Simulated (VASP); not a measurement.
NiSb:

```xyz
4
Lattice="3.9400 0.0000 0.0000 -1.9700 3.4121 0.0000 0.0000 0.0000 5.1400" Properties=species:S:1:pos:R:3 pbc="T T T"
Ni    0.0000    0.0000    0.0000
Ni    0.0000    0.0000    2.5700
Sb    0.0000    2.2748    1.2850
Sb    1.9700    1.1374    3.8550
```

| Quantity | Value |
| --- | --- |
| Program | VASP 6.6.1 |
| Task | relaxation of cell and atoms |
| Functional | PBE |
| Potentials or basis | VASP PAW PBE potentials, release 64 (Ni, Sb) |
| Cutoff | 600 eV |
| k mesh | 12 × 12 × 10 |
| Occupations | gaussian, width 0.1 eV |
| Spin | no spin polarisation |

At the start: pressure 2.4 GPa; volume 17.28 Å³/atom.

Where does the relaxation end?

Over 14 steps the energy falls by 2.5 meV/atom and the volume is 17.64 Å³/atom (+2.1 %); space group P6_3/mmc (No. 194, to 0.1 Å) before and after.

The path:
| step | energy change (eV) | largest force (eV/Å) | pressure (GPa) | volume (Å³) |
| --- | --- | --- | --- | --- |
| 1 | 0.0000 | 0.0000 | 2.43 | 69.10 |
| 2 | -0.0022 | 0.0000 | -1.83 | 71.76 |
| 3 | -0.0100 | 0.0000 | 0.21 | 70.46 |
| 4 | -0.0099 | 0.0000 | -0.09 | 70.60 |
| 5 | -0.0099 | 0.0000 | -0.15 | 70.56 |
| 6 | -0.0100 | 0.0000 | -0.11 | 70.51 |
| 7 | -0.0100 | 0.0000 | -0.04 | 70.40 |
| 8 | -0.0099 | 0.0000 | 0.13 | 70.31 |
| 9 | -0.0100 | 0.0000 | 0.26 | 70.35 |
| 10 | -0.0100 | 0.0000 | 0.17 | 70.38 |
| 11 | -0.0100 | 0.0000 | 0.21 | 70.39 |
| 12 | -0.0100 | 0.0000 | 0.17 | 70.40 |
| 13 | -0.0100 | 0.0000 | 0.15 | 70.40 |
| 14 | -0.0100 | 0.0000 | -0.03 | 70.55 |

Final structure:
```cif
data_structure
_symmetry_space_group_name_H-M 'P 1'
_symmetry_Int_Tables_number 1
_cell_length_a 3.9721
_cell_length_b 3.9721
_cell_length_c 5.1635
_cell_angle_alpha 90.000
_cell_angle_beta 90.000
_cell_angle_gamma 120.000
_cell_volume 70.55
loop_
_atom_site_label
_atom_site_type_symbol
_atom_site_fract_x
_atom_site_fract_y
_atom_site_fract_z
_atom_site_occupancy
Ni1 Ni 0.00000 0.00000 0.00000 1
Ni2 Ni 0.00000 0.00000 0.50000 1
Sb1 Sb 0.33333 0.66667 0.25000 1
Sb2 Sb 0.66667 0.33333 0.75000 1
```

Cost: the PBE cell relaxation behind this (4 atoms in its input) took 17 min of wall time on one MPI rank of Intel Xeon Platinum 8259CL (Skylake/Cascade Lake). Launch command: `mpirun -np 1 vasp_std > vasp.out`. The host was shared with other jobs.
